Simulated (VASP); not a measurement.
# Al3BSb2 (P3m1) in VASP: notebook, part 2 of 3

VASP 6.6.1. The steps go on from the part before.

**3. Single point, PBE**

This run uses another cell than the first one, of 23.40 Å³/atom.

File INCAR:

```
PREC = Accurate ; ENCUT = 500
EDIFF = 1E-6 ; ISMEAR = 0
SIGMA = 0.2 ; LREAL = F
LASPH = T ; NELM = 120
ALGO = Normal ; ISIF = 2
LWAVE = F ; LCHARG = F
GGA = PE ; NBANDS = 20
GGA_COMPAT = F
```

File KPOINTS:

```
Automatic mesh
0
Gamma
  5 5 2
```

File POSCAR:

```
Al3BSb2
1.0
    3.9222407926      0.0000000000      0.0000000000
   -1.9611203963      3.3967601661      0.0000000000
    0.0000000000      0.0000000000     10.5367709498
Al B Sb
3 1 2
Direct
    0.6666666667      0.3333333333      0.9718377907
    0.0000000000      0.0000000000      0.1849201199
    0.3333333333      0.6666666667      0.5765154593
    0.0000000000      0.0000000000     -0.0122615896
    0.6666666667      0.3333333333      0.7055263878
    0.3333333333      0.6666666667      0.3234618318
```

Potentials or basis: VASP PAW PBE potentials, release 64 (Al, B, Sb).

Launch:

```console
cat potpaw_PBE.64/Al/POTCAR potpaw_PBE.64/B/POTCAR potpaw_PBE.64/Sb/POTCAR > POTCAR
mpirun -np 1 vasp_std > vasp.out
```

OUTCAR:

```text
PREC = Accurate
   ENCUT = 500
   EDIFF = 1E-6
   ISMEAR = 0
   LREAL = F
   LASPH = T
   NELM = 120
   ISIF = 2
   GGA = PE

 ion  position               nearest neighbor table
   1  0.667  0.333  0.972-   4 2.27   4 2.27   4 2.27   5 2.81   2 3.19   2 3.19   2 3.19
   2  0.000  0.000  0.185-   4 2.08   6 2.69   6 2.69   6 2.69   1 3.19   1 3.19   1 3.19
   3  0.333  0.667  0.577-   5 2.64   5 2.64   5 2.64   6 2.67
   4  0.000  0.000  0.988-   2 2.08   1 2.27   1 2.27   1 2.27
   5  0.667  0.333  0.706-   3 2.64   3 2.64   3 2.64   1 2.81
   6  0.333  0.667  0.323-   3 2.67   2 2.69   2 2.69   2 2.69

  LATTYP: Found a hexagonal cell.
 ALAT       =     3.9222407926
 C/A-ratio  =     2.6864161348

  Lattice vectors:

 A1 = (   3.9222407926,   0.0000000000,   0.0000000000)
 A2 = (  -1.9611203963,   3.3967601661,   0.0000000000)
 A3 = (   0.0000000000,   0.0000000000,  10.5367709498)

Analysis of symmetry for initial positions (statically):
=====================================================================
 Subroutine PRICEL returns:
 Original cell was already a primitive cell.

 Routine SETGRP: Setting up the symmetry group for a
 hexagonal supercell.

 Subroutine GETGRP returns: Found  6 space group operations
 (whereof  6 operations were pure point group operations)
 out of a pool of 24 trial point group operations.

The static configuration has the point symmetry C_3v.

Analysis of symmetry for dynamics (positions and initial velocities):
=====================================================================
 Subroutine PRICEL returns:
 Original cell was already a primitive cell.

 Routine SETGRP: Setting up the symmetry group for a
 hexagonal supercell.

 Subroutine GETGRP returns: Found  6 space group operations
 (whereof  6 operations were pure point group operations)
 out of a pool of 24 trial point group operations.

The dynamic configuration has the point symmetry C_3v.

 Subroutine INISYM returns: Found  6 space group operations
 (whereof  6 operations are pure point group operations),
 and found     1 'primitive' translations

----------------------------------------------------------------------------------------

                                     Primitive cell

  volume of cell :     140.3805

  direct lattice vectors                    reciprocal lattice vectors
     3.922240793  0.000000000  0.000000000     0.254956300  0.147199088  0.000000000
    -1.961120396  3.396760166  0.000000000     0.000000000  0.294398177  0.000000000
     0.000000000  0.000000000 10.536770950     0.000000000  0.000000000  0.094905736

  length of vectors
     3.922240793  3.922240793 10.536770950     0.294398177  0.294398177  0.094905736

  position of ions in fractional coordinates (direct lattice)
     0.666666667  0.333333333  0.971837791
     0.000000000  0.000000000  0.184920120
     0.333333333  0.666666667  0.576515459
     0.000000000  0.000000000  0.987738410
     0.666666667  0.333333333  0.705526388
     0.333333333  0.666666667  0.323461832

  ion indices of the primitive-cell ions
   primitive index   ion index
                 1           1
                 2           2
[... 32 lines left out ...]
            Coordinates               Weight
  0.000000  0.000000  0.000000      1.000000
  0.200000  0.000000  0.000000      6.000000
  0.400000  0.000000  0.000000      6.000000
  0.200000  0.200000  0.000000      6.000000
  0.400000  0.200000  0.000000      6.000000
  0.000000  0.000000  0.500000      1.000000
  0.200000  0.000000  0.500000      6.000000
  0.400000  0.000000  0.500000      6.000000
  0.200000  0.200000  0.500000      6.000000
  0.400000  0.200000  0.500000      6.000000
   k-points           NKPTS =     10   k-points in BZ     NKDIM =     10   number of bands    NBANDS=     20
   number of dos      NEDOS =    301   number of ions     NIONS =      6
   total plane-waves  NPLWV =  72000
   dimension x,y,z NGX =    30 NGY =   30 NGZ =   80
   dimension x,y,z NGXF=    60 NGYF=   60 NGZF=  160
   ions per type =               3   1   2
   NGX,Y,Z   is equivalent  to a cutoff of  12.72, 12.72, 12.62 a.u.
   NGXF,Y,Z  is equivalent  to a cutoff of  25.43, 25.43, 25.24 a.u.
 SYSTEM =  unknown system
   PREC   = accura    normal or accurate (medium, high low for compatibility)
   ISTART =      0    job   : 0-new  1-cont  2-samecut
   ICHARG =      2    charge: 1-file 2-atom 10-const
   ISPIN  =      1    spin polarized calculation?
   LNONCOLLINEAR =      F non collinear calculations
   LSORBIT =      F    spin-orbit coupling
   LASPH  =      T    aspherical Exc in radial PAW
   ENCUT  =  500.0 eV  36.75 Ry    6.06 a.u.   7.15  7.15 19.21*2*pi/ulx,y,z
   NELM   =    120;   NELMIN=  2; NELMDL= -5     # of ELM steps
   EDIFF  = 0.1E-05   stopping-criterion for ELM
   LREAL  =      F    real-space projection
   EDIFFG = 0.1E-04   stopping-criterion for IOM
   NSW    =      0    number of steps for IOM
   IBRION =     -1    ionic relax: 0-MD 1-quasi-New 2-CG
   NFREE  =      0    steps in history (QN), initial steepest desc. (CG)
   ISIF   =      2    stress and relaxation
   ISYM   =      2    0-nonsym 1-usesym 2-fastsym
   POTIM  = 0.5000    time-step for ionic-motion
   TEBEG  =    0.0;   TEEND  =   0.0 temperature during run
   PSTRESS=    0.0 pullay stress
   NELECT =      22.0000    total number of electrons
   NUPDOWN=      -1.0000    fix difference up-down
   EMIN   =  10.00;   EMAX   =-10.00  energy-range for DOS
   EFERMI =   0.00;   METHOD = LEGACY
   ISMEAR =     0;   SIGMA  =   0.20  broadening in eV -4-tet -1-fermi 0-gaus
   EFERMI_NEDOS =   21; number of points for ismear=-14 and -15
   IALGO  =     38    algorithm
   IMIX   =      4    mixing-type and parameters
     AMIX     =   0.40;   BMIX     =  1.00
     AMIX_MAG =   1.60;   BMIX_MAG =  1.00
  volume/ion in A,a.u.               =      23.40       157.89
  Fermi-wavevector in a.u.,A,eV,Ry     =   0.882633  1.667935 10.599497  0.779041
  Thomas-Fermi vector in A             =   2.003291
   LORBIT       =      0    0 simple, 1 ext, 2 COOP (PROOUT), +10 PAW based schemes
   GGA     = PE    functional components
   LHFCALC =     F    Hartree Fock is set to
   AEXX    =    0.0000 exact exchange contribution
   IVDW    =     0    specifies the selected vdW correction
   LEPSILON=     F    determine dielectric tensor
   LRPA    =     F    only Hartree local field effects (RPA)
 non-spin polarized calculation
 Gauss-broadening in eV      SIGMA  =   0.20
  energy-cutoff  :      500.00
  volume of cell :      140.38
 maximum number of plane-waves:      3577
 NGX is ok and might be reduce to    30
   NGX = 15   NGY = 15   NGZ = 39

 number of electron      22.0000001 magnetization

 Free energy of the ion-electron system (eV)
  ---------------------------------------------------
  ext. energy  EPLUGINS =         0.00000000
  ---------------------------------------------------
  free energy    TOTEN  =       -24.27535890 eV

  energy without entropy =      -24.23477495  energy(sigma->0) =      -24.25506693

 E-fermi :   5.0257     XC(G=0):  -9.1243

 val. band max:        4.9337099887   @ k =   0.4000   0.0000   0.0000
 cond. band min:       5.2060084935   @ k =   0.4000   0.0000   0.5000
 fundamental gap:      0.2722985048
 Fermi energy:         5.0257480019

 k-point     1 :       0.0000    0.0000    0.0000
  band No.  band energies     occupation
      1      -6.0231      2.00000
      2      -5.4486      2.00000
      3      -3.3376      2.00000
      4       0.2063      2.00000
      5       0.7409      2.00000
      6       5.3395      0.02650
[... 219 lines left out ...]
     19      10.2597      0.00000
     20      10.5724      0.00000

------------------------ aborting loop because EDIFF is reached ----------------------------------------

  FORCE on cell =-STRESS in cart. coord.  units (eV):
  Direction    XX          YY          ZZ          XY          YZ          ZX
  --------------------------------------------------------------------------------------
  -------------------------------------------------------------------------------------
  Total        0.4250301      0.4250301      0.7920302     -0.0000000      0.0000000      0.0000000
  in kB        4.8509138      4.8509138      9.0395256     -0.0000000      0.0000000      0.0000000
  external PRESSURE =       6.2471177 kB  Pullay stress =       0.0000000 kB

 VOLUME and BASIS-vectors are now :
 -----------------------------------------------------------------------------
  energy-cutoff  :      500.00
  volume of cell :      140.38
      direct lattice vectors                 reciprocal lattice vectors
     3.922240793  0.000000000  0.000000000     0.254956300  0.147199088  0.000000000
    -1.961120396  3.396760166  0.000000000     0.000000000  0.294398177  0.000000000
     0.000000000  0.000000000 10.536770950     0.000000000  0.000000000  0.094905736

 POSITION                                       TOTAL-FORCE (eV/Angst)
 -----------------------------------------------------------------------------------
      1.96112      1.13225     10.24003         0.000000     -0.000000      0.021144
      0.00000      0.00000      1.94846         0.000000     -0.000000     -0.059616
     -0.00000      2.26451      6.07461         0.000000     -0.000000     -0.037882
      0.00000      0.00000     10.40757         0.000000      0.000000     -0.007503
      1.96112      1.13225      7.43397        -0.000000     -0.000000      0.049991
     -0.00000      2.26451      3.40824        -0.000000     -0.000000      0.033867
 -----------------------------------------------------------------------------------
    total drift:                                0.000000     -0.000000      0.000479

  FREE ENERGIE OF THE ION-ELECTRON SYSTEM (eV)
  ---------------------------------------------------
  free  energy   TOTEN  =       -24.2753588982 eV

  energy  without entropy=      -24.2347749519  energy(sigma->0) =      -24.25506693
```

OSZICAR:

```text
N       E                     dE             d eps       ncg     rms          rms(c)
DAV:   1     0.539722626060E+02    0.53972E+02   -0.73980E+03   400   0.844E+02
DAV:   2    -0.218792705455E+02   -0.75852E+02   -0.72991E+02   488   0.126E+02
DAV:   3    -0.266741341424E+02   -0.47949E+01   -0.47203E+01   496   0.328E+01
DAV:   4    -0.267477085354E+02   -0.73574E-01   -0.73394E-01   520   0.454E+00
DAV:   5    -0.267489838468E+02   -0.12753E-02   -0.12752E-02   524   0.658E-01    0.759E+00
DAV:   6    -0.245007967200E+02    0.22482E+01   -0.11089E+01   524   0.167E+01    0.436E+00
DAV:   7    -0.242924916127E+02    0.20831E+00   -0.42364E+00   464   0.665E+00    0.206E+00
DAV:   8    -0.242769351060E+02    0.15557E-01   -0.21676E-01   516   0.224E+00    0.114E+00
DAV:   9    -0.242746534006E+02    0.22817E-02   -0.34871E-02   516   0.878E-01    0.306E-01
DAV:  10    -0.242751582667E+02   -0.50487E-03   -0.43790E-03   480   0.326E-01    0.113E-01
DAV:  11    -0.242752504244E+02   -0.92158E-04   -0.71128E-04   540   0.128E-01    0.591E-02
DAV:  12    -0.242753426018E+02   -0.92177E-04   -0.20272E-04   484   0.673E-02    0.211E-02
DAV:  13    -0.242753564552E+02   -0.13853E-04   -0.27745E-05   492   0.251E-02    0.716E-03
DAV:  14    -0.242753586316E+02   -0.21764E-05   -0.45833E-06   472   0.103E-02    0.277E-03
DAV:  15    -0.242753588982E+02   -0.26663E-06   -0.91684E-07   348   0.463E-03
   1 F= -.24275359E+02 E0= -.24255067E+02  d E =-.405839E-01
```

It took 61 s on 1 thread of Intel Xeon 8259CL, shared host; peak memory 0.25 GiB.

What came out:

```yaml
Free_energy: -24.2754 eV
Pressure: 0.6 GPa
Largest_force: 0.060 eV/Å
Band_gap_on_the_k_mesh: zero (bands 11 and 12 overlap by 1.73 eV)
```

Forces in eV/Å, atoms in the order of the input:
```
Al   0.000  0.000  0.021
Al   0.000  0.000 -0.060
Al   0.000  0.000 -0.038
B    0.000  0.000 -0.008
Sb   0.000  0.000  0.050
Sb   0.000  0.000  0.034
```

Caveat: the k points lie up to 0.37 Å⁻¹ apart, too coarse for converged energies and pressures of a metal; spin-orbit coupling is left out, which moves the levels of the heavy elements.

(Continued in part 3 of 3.)
